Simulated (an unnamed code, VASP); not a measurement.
## PbSe in VASP and in the unnamed code

```
CELL_PARAMETERS angstrom
12.26778 0.00000 0.00000
0.00000 4.33685 0.00000
0.00000 0.00000 4.33731
ATOMIC_POSITIONS crystal
Pb 0.12501 0.25000 0.24958
Pb 0.37499 0.75000 0.74958
Pb 0.62501 0.25000 0.25042
Pb 0.87499 0.75000 0.75042
Se 0.37500 0.25000 0.24973
Se 0.12500 0.75000 0.74973
Se 0.87500 0.25000 0.25027
Se 0.62500 0.75000 0.75027
```

Alike in both runs: functional PBE; dispersion D3(BJ); k mesh 4 × 6 × 6; occupations gaussian, width 0.02 eV; no spin polarisation.

The unnamed code relaxed the structure, and its values are those at the end. VASP's run is a single point on that final structure, the one shown.

|  | VASP | unnamed code |
| --- | --- | --- |
| version | VASP 6.6.1 | unnamed code |
| potentials or method | VASP PAW PBE potentials, release 64 (Pb_d, Se) | scalar-relativistic, plane waves, PAW |
| plane-wave cutoff (eV) | 520 | 420 |
| valence electrons in the cell | 80 | 120 |

```csv
,VASP,unnamed code,unnamed code less VASP
gap on the k mesh at the Fermi level (eV),0.31,0.31,-0.005
least direct gap on the mesh (eV),0.31,0.31,-0.005
pressure (GPa),0.0,0.0,+0.02
```

VASP's potentials hold 80 valence electrons a cell and the unnamed code's 120, so a difference there can come from the potentials and not from the codes. The unnamed code's warnings: dispersion switch in reach.

Spin-orbit coupling is off throughout.

Cost of the runs:

- unnamed code: 137 s of wall time on 4 threads of an AMD EPYC 9R14 (Zen 4), started by `dft run input.yaml --threads 4 --pin off --max-ram 10240MiB --backend cpu --events-out ev --progress --plain --runs-dir out`.

Each time is that of a single run on a shared host, so it is rough. The unnamed code's time covers its whole relaxation, of 12 steps. The unnamed code was a development build.
